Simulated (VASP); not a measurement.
# SiNi (Pnma) in VASP: single point with PBEsol

Aim: the single point of SiNi with PBEsol.

Program: VASP 6.6.1. These are calculated values, not measurements. Logs are shortened: lines on timing, memory, paths and dates and some standing lists are left out, and cuts for length are marked.

**1. The cell of the first run**

The structure is orthorhombic, space group Pnma (No. 62). Conventional cell: a = 5.088 Å, b = 3.425 Å, c = 5.528 Å, α = 90.00°, β = 90.00°, γ = 90.00°. Si (site symmetry m) has 6 Ni at 2.26 to 2.40 Å and 2 Si at 2.67 Å within 3.0 Å. Within 3.0 Å of Ni (site symmetry m) lie 6 Si at 2.26 to 2.40 Å and 4 Ni at 2.64 to 2.69 Å.

**2. Single point, PBEsol (strain +0.0200 x Voigt [0, 1, 0, 0, 0, 0])**

The input, INCAR:

```
SYSTEM = SiNi
PREC = Accurate
ENCUT = 520
EDIFF = 1E-6
ISMEAR = 0
SIGMA = 0.15
LREAL = .FALSE.
LASPH = .TRUE.
NELM = 60
ALGO = Normal
ISIF = 2
LWAVE = .FALSE.
LCHARG = .FALSE.
GGA = PS
NBANDS = 38
```

The input, KPOINTS:

```
regular mesh
0
G
  8 12 8
  0 0 0
```

The input, POSCAR:

```
SiNi
1.0
    5.0878282843      0.0000000000      0.0000000000
    0.0000000000      3.4249269208      0.0000000000
    0.0000000000      0.0000000000      5.5278301702
Si Ni
4 4
Direct
    0.3214276657      0.7500000000      0.0865554855
    0.1785723343      0.2500000000      0.5865554855
    0.8214276657      0.7500000000      0.4134445145
    0.6785723343      0.2500000000      0.9134445145
    0.0093007310      0.2500000000      0.1873863638
    0.4906992690      0.7500000000      0.6873863638
    0.5093007310      0.2500000000      0.3126136362
    0.9906992690      0.7500000000      0.8126136362
```

Potentials or basis: VASP PAW PBE potentials, release 64 (Si, Ni).

The run is started by

```sh
$ cat potpaw_PBE.64/Si/POTCAR potpaw_PBE.64/Ni/POTCAR > POTCAR
$ mpirun -np 1 vasp_std > vasp.out
```

OUTCAR:

```text
SYSTEM = SiNi
   PREC = Accurate
   ENCUT = 520
   EDIFF = 1E-6
   ISMEAR = 0
   LREAL = .FALSE.
   LASPH = .TRUE.
   NELM = 60
   ISIF = 2
   GGA = PS

 ion  position               nearest neighbor table
   1  0.321  0.750  0.087-   8 2.26   7 2.33   7 2.33   6 2.37   5 2.40   5 2.40   4 2.67   4 2.67
                             3 3.12   3 3.12
   2  0.179  0.250  0.587-   7 2.26   8 2.33   8 2.33   5 2.37   6 2.40   6 2.40   3 2.67   3 2.67
                             4 3.12   4 3.12
   3  0.821  0.750  0.413-   6 2.26   5 2.33   5 2.33   8 2.37   7 2.40   7 2.40   2 2.67   2 2.67
                             1 3.12   1 3.12
   4  0.679  0.250  0.913-   5 2.26   6 2.33   6 2.33   7 2.37   8 2.40   8 2.40   1 2.67   1 2.67
                             2 3.12   2 3.12
   5  0.009  0.250  0.187-   4 2.26   3 2.33   3 2.33   2 2.37   1 2.40   1 2.40   7 2.64   7 2.64
                             8 2.69   8 2.69
   6  0.491  0.750  0.687-   3 2.26   4 2.33   4 2.33   1 2.37   2 2.40   2 2.40   8 2.64   8 2.64
                             7 2.69   7 2.69
   7  0.509  0.250  0.313-   2 2.26   1 2.33   1 2.33   4 2.37   3 2.40   3 2.40   5 2.64   5 2.64
                             6 2.69   6 2.69
   8  0.991  0.750  0.813-   1 2.26   2 2.33   2 2.33   3 2.37   4 2.40   4 2.40   6 2.64   6 2.64
                             5 2.69   5 2.69

  LATTYP: Found a simple orthorhombic cell.
 ALAT       =     3.4249269208
 B/A-ratio  =     1.4855290060
 C/A-ratio  =     1.6139994511

  Lattice vectors:

 A1 = (   0.0000000000,  -3.4249269208,   0.0000000000)
 A2 = (   5.0878282843,   0.0000000000,   0.0000000000)
 A3 = (   0.0000000000,   0.0000000000,   5.5278301702)

Analysis of symmetry for initial positions (statically):
=====================================================================
 Subroutine PRICEL returns:
 Original cell was already a primitive cell.

 Routine SETGRP: Setting up the symmetry group for a
 simple orthorhombic supercell.

 Subroutine GETGRP returns: Found  8 space group operations
 (whereof  2 operations were pure point group operations)
 out of a pool of  8 trial point group operations.

The static configuration has the point symmetry S_2 .
 The point group associated with its full space group is D_2h.

Analysis of symmetry for dynamics (positions and initial velocities):
=====================================================================
 Subroutine PRICEL returns:
 Original cell was already a primitive cell.

 Routine SETGRP: Setting up the symmetry group for a
 simple orthorhombic supercell.

 Subroutine GETGRP returns: Found  8 space group operations
 (whereof  2 operations were pure point group operations)
 out of a pool of  8 trial point group operations.

The dynamic configuration has the point symmetry S_2 .
 The point group associated with its full space group is D_2h.

 Subroutine INISYM returns: Found  8 space group operations
 (whereof  2 operations are pure point group operations),
 and found     1 'primitive' translations

----------------------------------------------------------------------------------------

                                     Primitive cell

  volume of cell :      96.3249

  direct lattice vectors                    reciprocal lattice vectors
     5.087828284  0.000000000  0.000000000     0.196547514  0.000000000  0.000000000
     0.000000000  3.424926921  0.000000000     0.000000000  0.291977033  0.000000000
     0.000000000  0.000000000  5.527830170     0.000000000  0.000000000  0.180902808

  length of vectors
     5.087828284  3.424926921  5.527830170     0.196547514  0.291977033  0.180902808

  position of ions in fractional coordinates (direct lattice)
     0.321427666  0.750000000  0.086555485
     0.178572334  0.250000000  0.586555485
     0.821427666  0.750000000  0.413444515
     0.678572334  0.250000000  0.913444515
     0.009300731  0.250000000  0.187386364
     0.490699269  0.750000000  0.687386364
     0.509300731  0.250000000  0.312613636
     0.990699269  0.750000000  0.812613636

  ion indices of the primitive-cell ions
   primitive index   ion index
                 1           1
                 2           2
                 3           3
                 4           4
                 5           5
                 6           6
                 7           7
                 8           8

----------------------------------------------------------------------------------------

 KPOINTS: regular mesh

Automatic generation of k-mesh.
 Grid dimensions read from file:
 generate k-points for:    8   12    8

 Generating k-lattice:

  Cartesian coordinates                     Fractional coordinates (reciprocal lattice)
     0.024568439  0.000000000  0.000000000     0.125000000  0.000000000  0.000000000
     0.000000000  0.024331419  0.000000000     0.000000000  0.083333333  0.000000000
     0.000000000  0.000000000  0.022612851     0.000000000  0.000000000  0.125000000

  Length of vectors
     0.024568439  0.024331419  0.022612851

  Shift w.r.t. Gamma in fractional coordinates (k-lattice)
     0.000000000  0.000000000  0.000000000

 Subroutine IBZKPT returns following result:
 ===========================================

 Found    175 irreducible k-points:

 Following reciprocal coordinates:
            Coordinates               Weight
  0.000000  0.000000  0.000000      1.000000
  0.125000  0.000000  0.000000      2.000000
  0.250000  0.000000  0.000000      2.000000
  0.375000  0.000000  0.000000      2.000000
  0.500000  0.000000  0.000000      1.000000
  0.000000  0.083333  0.000000      2.000000
[... 16 lines left out ...]
  0.250000  0.333333  0.000000      4.000000
  0.375000  0.333333  0.000000      4.000000
 [... further k-points ...]
   k-points           NKPTS =    175   k-points in BZ     NKDIM =    175   number of bands    NBANDS=     38
   number of dos      NEDOS =    301   number of ions     NIONS =      8
   total plane-waves  NPLWV =  47040
   dimension x,y,z NGX =    40 NGY =   28 NGZ =   42
   dimension x,y,z NGXF=    80 NGYF=   56 NGZF=   84
   ions per type =               4   4
   NGX,Y,Z   is equivalent  to a cutoff of  13.07, 13.59, 12.63 a.u.
   NGXF,Y,Z  is equivalent  to a cutoff of  26.14, 27.18, 25.26 a.u.
 SYSTEM =  SiNi
   PREC   = accura    normal or accurate (medium, high low for compatibility)
   ISTART =      0    job   : 0-new  1-cont  2-samecut
   ICHARG =      2    charge: 1-file 2-atom 10-const
   ISPIN  =      1    spin polarized calculation?
   LNONCOLLINEAR =      F non collinear calculations
   LSORBIT =      F    spin-orbit coupling
   LASPH  =      T    aspherical Exc in radial PAW
   ENCUT  =  520.0 eV  38.22 Ry    6.18 a.u.   9.46  6.37 10.28*2*pi/ulx,y,z
   NELM   =     60;   NELMIN=  2; NELMDL= -5     # of ELM steps
   EDIFF  = 0.1E-05   stopping-criterion for ELM
   LREAL  =      F    real-space projection
   EDIFFG = 0.1E-04   stopping-criterion for IOM
   NSW    =      0    number of steps for IOM
   IBRION =     -1    ionic relax: 0-MD 1-quasi-New 2-CG
   NFREE  =      0    steps in history (QN), initial steepest desc. (CG)
   ISIF   =      2    stress and relaxation
   ISYM   =      2    0-nonsym 1-usesym 2-fastsym
   POTIM  = 0.5000    time-step for ionic-motion
   TEBEG  =    0.0;   TEEND  =   0.0 temperature during run
   PSTRESS=    0.0 pullay stress
   NELECT =      56.0000    total number of electrons
   NUPDOWN=      -1.0000    fix difference up-down
   EMIN   =  10.00;   EMAX   =-10.00  energy-range for DOS
   EFERMI =   0.00;   METHOD = LEGACY
   ISMEAR =     0;   SIGMA  =   0.15  broadening in eV -4-tet -1-fermi 0-gaus
   EFERMI_NEDOS =   21; number of points for ismear=-14 and -15
   IALGO  =     38    algorithm
   IMIX   =      4    mixing-type and parameters
     AMIX     =   0.40;   BMIX     =  1.00
     AMIX_MAG =   1.60;   BMIX_MAG =  1.00
  volume/ion in A,a.u.               =      12.04        81.25
  Fermi-wavevector in a.u.,A,eV,Ry     =   1.366338  2.582004 25.400424  1.866878
  Thomas-Fermi vector in A             =   2.492487
   LORBIT       =      0    0 simple, 1 ext, 2 COOP (PROOUT), +10 PAW based schemes
   GGA     = PS    functional components
   LHFCALC =     F    Hartree Fock is set to
   AEXX    =    0.0000 exact exchange contribution
   IVDW    =     0    specifies the selected vdW correction
   LEPSILON=     F    determine dielectric tensor
   LRPA    =     F    only Hartree local field effects (RPA)
 non-spin polarized calculation
 Gauss-broadening in eV      SIGMA  =   0.15
  energy-cutoff  :      520.00
  volume of cell :       96.32
 maximum number of plane-waves:      2626
 NGX is ok and might be reduce to    40

 number of electron      56.0000006 magnetization

 Free energy of the ion-electron system (eV)
  ---------------------------------------------------
  ext. energy  EPLUGINS =         0.00000000
  ---------------------------------------------------
  free energy    TOTEN  =       -52.24508167 eV

  energy without entropy =      -52.22468645  energy(sigma->0) =      -52.23488406

 E-fermi :  10.3921     XC(G=0): -12.3561

 val. band max:       10.3902925920   @ k =   0.0000   0.0000   0.3750
 cond. band min:      10.3950248598   @ k =   0.1250   0.5000   0.2500
 fundamental gap:      0.0047322678
 Fermi energy:        10.3920893528

 k-point     1 :       0.0000    0.0000    0.0000
  band No.  band energies     occupation
      1      -2.6319      2.00000
      2       0.8911      2.00000
      3       2.0451      2.00000
      4       2.7092      2.00000
      5       3.8983      2.00000
      6       4.3748      2.00000
[... 30 lines left out ...]
     37      16.3861      0.00000
     38      16.7980      0.00000

 k-point     2 :       0.1250    0.0000    0.0000
  band No.  band energies     occupation
      1      -2.5451      2.00000
      2       0.7039      2.00000
      3       2.1074      2.00000
      4       2.3794      2.00000
      5       4.2643      2.00000
      6       4.4849      2.00000
[... 30 lines left out ...]
     37      16.4410      0.00000
     38      16.8919      0.00000

 k-point     3 :       0.2500    0.0000    0.0000
  band No.  band energies     occupation
      1      -2.2867      2.00000
      2       0.1345      2.00000
      3       2.1927      2.00000
      4       2.2730      2.00000
      5       4.0057      2.00000
      6       4.9685      2.00000
[... 30 lines left out ...]
     37      15.9758      0.00000
     38      16.5391      0.00000

 k-point     4 :       0.3750    0.0000    0.0000
  band No.  band energies     occupation
      1      -1.8637      2.00000
      2      -0.5983      2.00000
      3       2.2827      2.00000
      4       2.4459      2.00000
      5       3.8032      2.00000
      6       4.3958      2.00000
[... 30 lines left out ...]
     37      15.9357      0.00000
     38      16.5581      0.00000
[... 703 lines left out ...]
      4       2.9738      2.00000
      5       4.0641      2.00000
      6       4.8500      2.00000
[... 30 lines left out ...]
     37      15.3849      0.00000
     38      16.5762      0.00000

 k-point    23 :       0.2500    0.3333    0.0000
  band No.  band energies     occupation
      1      -0.9446      2.00000
      2       1.2510      2.00000
      3       2.3042      2.00000
      4       2.8406      2.00000
      5       4.3377      2.00000
      6       4.6488      2.00000
[... 30 lines left out ...]
     37      16.2977      0.00000
     38      17.7529      0.00000

 k-point    24 :       0.3750    0.3333    0.0000
  band No.  band energies     occupation
      1      -0.5504      2.00000
      2       0.6044      2.00000
      3       2.4810      2.00000
      4       2.7725      2.00000
      5       4.4689      2.00000
      6       4.6674      2.00000
[... 30 lines left out ...]
     37      16.3158      0.00000
     38      17.2750      0.00000

 [... further k-points ...]

------------------------ aborting loop because EDIFF is reached ----------------------------------------

  FORCE on cell =-STRESS in cart. coord.  units (eV):
  Direction    XX          YY          ZZ          XY          YZ          ZX
  --------------------------------------------------------------------------------------
  -------------------------------------------------------------------------------------
  Total       -1.4859374     -3.2129127     -1.4982663      0.0000000      0.0000000      0.0000000
  in kB      -24.7156849    -53.4405677    -24.9207523      0.0000000      0.0000000      0.0000000
  external PRESSURE =     -34.3590016 kB  Pullay stress =       0.0000000 kB

 VOLUME and BASIS-vectors are now :
 -----------------------------------------------------------------------------
  energy-cutoff  :      520.00
  volume of cell :       96.32
      direct lattice vectors                 reciprocal lattice vectors
     5.087828284  0.000000000  0.000000000     0.196547514  0.000000000  0.000000000
     0.000000000  3.424926921  0.000000000     0.000000000  0.291977033  0.000000000
     0.000000000  0.000000000  5.527830170     0.000000000  0.000000000  0.180902808

 POSITION                                       TOTAL-FORCE (eV/Angst)
 -----------------------------------------------------------------------------------
      1.63537      2.56870      0.47846         0.004396      0.000000      0.140628
      0.90855      0.85623      3.24238        -0.004396      0.000000      0.140628
      4.17928      2.56870      2.28545         0.004396     -0.000000     -0.140628
      3.45246      0.85623      5.04937        -0.004396      0.000000     -0.140628
      0.04732      0.85623      1.03584         0.020553     -0.000000      0.064416
      2.49659      2.56870      3.79976        -0.020553      0.000000      0.064416
      2.59123      0.85623      1.72808         0.020553      0.000000     -0.064416
      5.04051      2.56870      4.49199        -0.020553      0.000000     -0.064416
 -----------------------------------------------------------------------------------
    total drift:                                0.000000      0.000000     -0.000000

  FREE ENERGIE OF THE ION-ELECTRON SYSTEM (eV)
  ---------------------------------------------------
  free  energy   TOTEN  =       -52.2450816671 eV

  energy  without entropy=      -52.2246864474  energy(sigma->0) =      -52.23488406
```

It took 8.3 min on 1 thread of Intel Xeon Platinum 8488C (Sapphire Rapids), shared host; peak memory 0.55 GiB.

What came out:

```
Free energy            : -52.2451 eV
Pressure               : -3.4 GPa
Largest force          : 0.141 eV/Å
Band gap on the k mesh : zero (bands 28 and 29 overlap by 1.92 eV)
```

Forces on the atoms (eV/Å):
```
Si   0.004  0.000  0.141
Si  -0.004  0.000  0.141
Si   0.004  0.000 -0.141
Si  -0.004  0.000 -0.141
Ni   0.021  0.000  0.064
Ni  -0.021  0.000  0.064
Ni   0.021  0.000 -0.064
Ni  -0.021  0.000 -0.064
```

Stress tensor (GPa, compression positive):
```
-2.47  0.00  0.00
 0.00 -5.34  0.00
 0.00  0.00 -2.49
```

Levels at points of the mesh, in eV from the Fermi level:
| k point | band 25 | band 26 | band 27 | band 28 | band 29 | band 30 | band 31 | band 32 |
| --- | --- | --- | --- | --- | --- | --- | --- | --- |
| (0.00, 0.00, 0.00) | -1.68 | -1.51 | -1.10 | -0.84 | 0.74 | 1.40 | 3.17 | 3.62 |
| (0.50, 0.00, 0.00) | -1.81 | -1.81 | 0.83 | 0.83 | 1.20 | 1.20 | 3.44 | 3.44 |
| (0.00, 0.50, 0.00) | -1.95 | -1.95 | -1.35 | -1.35 | -0.57 | -0.57 | 2.05 | 2.05 |
| (0.50, 0.50, 0.00) | -1.68 | -1.68 | -1.68 | -1.68 | 0.48 | 0.48 | 0.48 | 0.48 |
| (0.00, 0.00, 0.50) | -1.30 | -1.30 | -0.13 | -0.13 | 0.69 | 0.69 | 3.21 | 3.21 |
| (0.50, 0.00, 0.50) | -0.85 | -0.85 | 0.93 | 0.93 | 2.16 | 2.16 | 2.45 | 2.45 |
| (0.00, 0.50, 0.50) | -2.02 | -2.02 | -1.66 | -1.66 | 0.25 | 0.25 | 1.30 | 1.30 |
| (0.50, 0.50, 0.50) | -1.90 | -1.90 | -1.90 | -1.90 | 2.64 | 2.64 | 2.64 | 2.64 |

Caveat: the cell differs from its parent crystal (strain +0.0200 x Voigt [0, 1, 0, 0, 0, 0]); the cell stands under tension; the PAW data sets were made with another functional, which shifts forces and pressure a little.
